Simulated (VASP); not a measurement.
# HfC2 (I4/mmm) in VASP: notebook, part 2 of 2

VASP 6.6.1.

## (3) Single point, PBEsol (11.13 Å³/atom)

This run uses another cell than the first one, of 11.13 Å³/atom.

The input, INCAR:

```
  PREC = Accurate
  ENCUT = 520
  EDIFF = 1E-6
  ISMEAR = 0
  SIGMA = 0.05
  LREAL = False
  LASPH = True
  NELM = 60
  ALGO = Normal
  ISIF = 2
  LWAVE = False
  LCHARG = False
  GGA = PS
  NBANDS = 16
```

The input, KPOINTS:

```
regular mesh
0
Gamma
  12 12 12
```

The input, POSCAR:

```
HfC2
1.0
   -1.6838788977      1.6838788977      2.9444904570
    1.6838788977     -1.6838788977      2.9444904570
    1.6838788977      1.6838788977     -2.9444904570
Hf C
1 2
Direct
    0.0000000000      0.0000000000      0.0000000000
    0.3861916928      0.3861916928      0.0000000000
    0.6138083072      0.6138083072      0.0000000000
```

Potentials or basis: VASP PAW PBE potentials, release 64 (Hf_pv, C).

The run is started by

```
cat potpaw_PBE.64/Hf_pv/POTCAR potpaw_PBE.64/C/POTCAR > POTCAR
mpirun -np 1 vasp_std > vasp.out
```

OUTCAR:

```text
PREC = Accurate
   ENCUT = 520
   EDIFF = 1E-6
   ISMEAR = 0
   LREAL = False
   LASPH = True
   NELM = 60
   ISIF = 2
   GGA = PS

 ion  position               nearest neighbor table
   1  0.000  0.000  0.000-   2 2.27   3 2.27   3 2.47   2 2.47   3 2.47   3 2.47   3 2.47   2 2.47
                             2 2.47   2 2.47
   2  0.386  0.386  0.000-   3 1.34   1 2.27   1 2.47   1 2.47   1 2.47   1 2.47
   3  0.614  0.614  0.000-   2 1.34   1 2.27   1 2.47   1 2.47   1 2.47   1 2.47

  LATTYP: Found a body centered tetragonal cell.
 ALAT       =     3.3677577954
 C/A-ratio  =     1.7486355230

  Lattice vectors:

 A1 = (  -1.6838788977,   1.6838788977,   2.9444904570)
 A2 = (   1.6838788977,  -1.6838788977,   2.9444904570)
 A3 = (   1.6838788977,   1.6838788977,  -2.9444904570)

Analysis of symmetry for initial positions (statically):
=====================================================================
 Subroutine PRICEL returns:
 Original cell was already a primitive cell.

 Routine SETGRP: Setting up the symmetry group for a
 body centered tetragonal supercell.

[... 162 lines left out ...]
  ext. energy  EPLUGINS =         0.00000000
  ---------------------------------------------------
  free energy    TOTEN  =       -29.87104938 eV

  energy without entropy =      -29.86954161  energy(sigma->0) =      -29.87029549

 E-fermi :   6.8475     XC(G=0): -12.1907

 val. band max:        6.8280727765   @ k =  -0.4167   0.4167   0.2500
 cond. band min:       6.8582627237   @ k =  -0.3333   0.5000   0.2500
 fundamental gap:      0.0301899472
 Fermi energy:         6.8474513415

 k-point     1 :       0.0000    0.0000    0.0000
  band No.  band energies     occupation
      1     -24.4696      2.00000
      2     -24.4696      2.00000
      3     -24.2879      2.00000
      4     -10.1275      2.00000
      5      -0.6133      2.00000
      6       1.9435      2.00000
[... 433 lines left out ...]
      3     -24.3405      2.00000
      4      -8.8324      2.00000
      5      -1.8010      2.00000
      6       0.2912      2.00000
[... 8 lines left out ...]
     15      14.2478      0.00000
     16      15.9005      0.00000

 [... further k-points ...]
[... 5 lines left out ...]
  --------------------------------------------------------------------------------------
  -------------------------------------------------------------------------------------
  Total       -1.7292372     -1.7292372     -1.6168301      0.0000000     -0.0000000      0.0000000
  in kB      -82.9608713    -82.9608713    -77.5680920      0.0000000     -0.0000000      0.0000000
  external PRESSURE =     -81.1632782 kB  Pullay stress =       0.0000000 kB

 VOLUME and BASIS-vectors are now :
 -----------------------------------------------------------------------------
  energy-cutoff  :      520.00
  volume of cell :       33.40
      direct lattice vectors                 reciprocal lattice vectors
    -1.683878898  1.683878898  2.944490457     0.000000000  0.296933468  0.169808667
     1.683878898 -1.683878898  2.944490457     0.296933468  0.000000000  0.169808667
     1.683878898  1.683878898 -2.944490457     0.296933468  0.296933468  0.000000000

 POSITION                                       TOTAL-FORCE (eV/Angst)
 -----------------------------------------------------------------------------------
      0.00000      0.00000      0.00000        -0.000000     -0.000000      0.000000
      0.00000      0.00000      2.27428         0.000000      0.000000     -0.121406
      0.00000      0.00000      3.61471        -0.000000     -0.000000      0.121406
 -----------------------------------------------------------------------------------
    total drift:                               -0.000000     -0.000000     -0.000000

  FREE ENERGIE OF THE ION-ELECTRON SYSTEM (eV)
  ---------------------------------------------------
  free  energy   TOTEN  =       -29.8710493804 eV

  energy  without entropy=      -29.8695416069  energy(sigma->0) =      -29.87029549
```

It took 33 s on 1 thread of AMD EPYC 9R45 (Zen 5), shared host; peak memory 0.19 GiB.

Results:

- Free energy: -29.8710 eV
- Pressure: -8.1 GPa
- Largest force: 0.121 eV/Å
- Band gap on the k mesh: zero (bands 9 and 10 overlap by 3.75 eV)

Forces in eV/Å, atoms in the order of the input:
```
Hf   0.000  0.000  0.000
C    0.000  0.000 -0.121
C    0.000  0.000  0.121
```

Caveat: the cell stands under tension; the PAW data sets were made with another functional, which shifts forces and pressure a little; spin-orbit coupling is left out, which moves the levels of the heavy elements.

## (4) Relaxation of shape and atoms at fixed volume, PBEsol (10.28 Å³/atom)

This run uses another cell than the first one, of 10.28 Å³/atom.

The input, INCAR:

```
PREC = Accurate ; ENCUT = 600
EDIFF = 1E-6 ; ISMEAR = 0
SIGMA = 0.05 ; LREAL = False
LASPH = True ; NELM = 60
ALGO = Normal ; ISIF = 4
LWAVE = False ; LCHARG = False
GGA = PS ; IBRION = 2
NSW = 60 ; EDIFFG = -0.01
```

The input, KPOINTS:

```
Automatic mesh
0
Gamma
  12 12 12
```

The input, POSCAR:

```
HfC2
1.0
   -1.6328983081      1.6328983081      2.8903569202
    1.6328983081     -1.6328983081      2.8903569202
    1.6328983081      1.6328983081     -2.8903569202
Hf C
1 2
Direct
    0.0000000000      0.0000000000      0.0000000000
    0.3851155881      0.3851155881      0.0000000000
    0.6148844119      0.6148844119      0.0000000000
```

The run is started by

```
cat potpaw_PBE.64/Hf_pv/POTCAR potpaw_PBE.64/C/POTCAR > POTCAR
mpirun -np 1 vasp_std > vasp.out
```

Wall time 1.7 min (1 thread of AMD EPYC 9R45 (Zen 5), shared host); peak memory 0.21 GiB.

Results (log left out):

| Property | Result |
| --- | --- |
| Free energy | -29.8841 eV |
| Energy gained by relaxing | 0.8 meV/atom |
| Ionic steps | 6 |
| Pressure after relaxing | 8.0 GPa |
| Band gap on the k mesh | zero (bands 9 and 10 overlap by 4.04 eV) |

The path:
| step | energy change (eV) | largest force (eV/Å) | pressure (GPa) | volume (Å³) |
| --- | --- | --- | --- | --- |
| 1 | 0.0000 | 0.4348 | 9.02 | 30.83 |
| 2 | 0.0403 | 1.8146 | 4.54 | 30.83 |
| 3 | -0.0024 | 0.0460 | 8.08 | 30.83 |
| 4 | -0.0024 | 0.0375 | 8.09 | 30.83 |
| 5 | -0.0025 | 0.0288 | 7.98 | 30.83 |
| 6 | -0.0025 | 0.0007 | 8.02 | 30.83 |

Final structure:
```yaml
crystal:
  lattice:
    - [-1.63073, 1.63073, 2.89804]
    - [1.63073, -1.63073, 2.89804]
    - [1.63073, 1.63073, -2.89804]
  atoms:
    - { symbol: Hf, position: [0.00000, 0.00000, 0.00000] }
    - { symbol: C, position: [0.38456, 0.38456, 0.00000] }
    - { symbol: C, position: [0.61544, 0.61544, 0.00000] }
```

Levels at points of the mesh, in eV from the Fermi level:
| k point | band 5 | band 6 | band 7 | band 8 | band 9 | band 10 | band 11 | band 12 | band 13 |
| --- | --- | --- | --- | --- | --- | --- | --- | --- | --- |
| (0.00, 0.00, 0.00) | -7.80 | -4.75 | -3.25 | -3.25 | -2.26 | -2.26 | -1.47 | 2.30 | 2.58 |
| (0.50, 0.00, 0.00) | -9.92 | -6.91 | -6.16 | -4.29 | 1.63 | 2.23 | 2.38 | 2.89 | 3.69 |
| (0.50, 0.50, 0.00) | -6.47 | -6.30 | -5.37 | -5.29 | -4.29 | 0.95 | 4.65 | 5.41 | 5.90 |
| (0.50, 0.50, 0.50) | -9.13 | -4.47 | -4.47 | -3.12 | -2.81 | 2.98 | 3.03 | 3.03 | 3.82 |

Caveat: the PAW data sets were made with another functional, which shifts forces and pressure a little; spin-orbit coupling is left out, which moves the levels of the heavy elements.

## (5) Overview

| task | cell | cutoff (eV) | gap on the mesh (eV) | pressure (GPa) | largest force (eV/Å) |
| --- | --- | --- | --- | --- | --- |
| single point | a = 3.767 Å, angles 127.4, 127.4, 77.7°, 3 atoms, atomic positions A | 520 | none | -4.7 | 0.12 |
| single point | a = 3.787 Å, angles 127.2, 127.2, 77.9°, 3 atoms, atomic positions B | 520 | none | -8.1 | 0.12 |
| relaxation of shape and atoms at fixed volume | relaxed from a = 3.700 Å, angles 127.6, 127.6, 77.2°, 3 atoms, atomic positions C | 600 | none | 8.0 | - |

Alike in all rows: level PBEsol; potentials or basis VASP PAW PBE potentials, release 64 (Hf_pv, C); no spin polarisation; k mesh 12 × 12 × 12; smearing gaussian 0.05 eV.

Caveats: the PAW data sets were made with another functional, which shifts forces and pressure a little; spin-orbit coupling is left out, which moves the levels of the heavy elements; the cell stands under tension (at least some runs).

Absolute energies hang on the potentials; compare differences alone.

The gap in the log of VASP goes by the Fermi energy; the results here count the filled bands.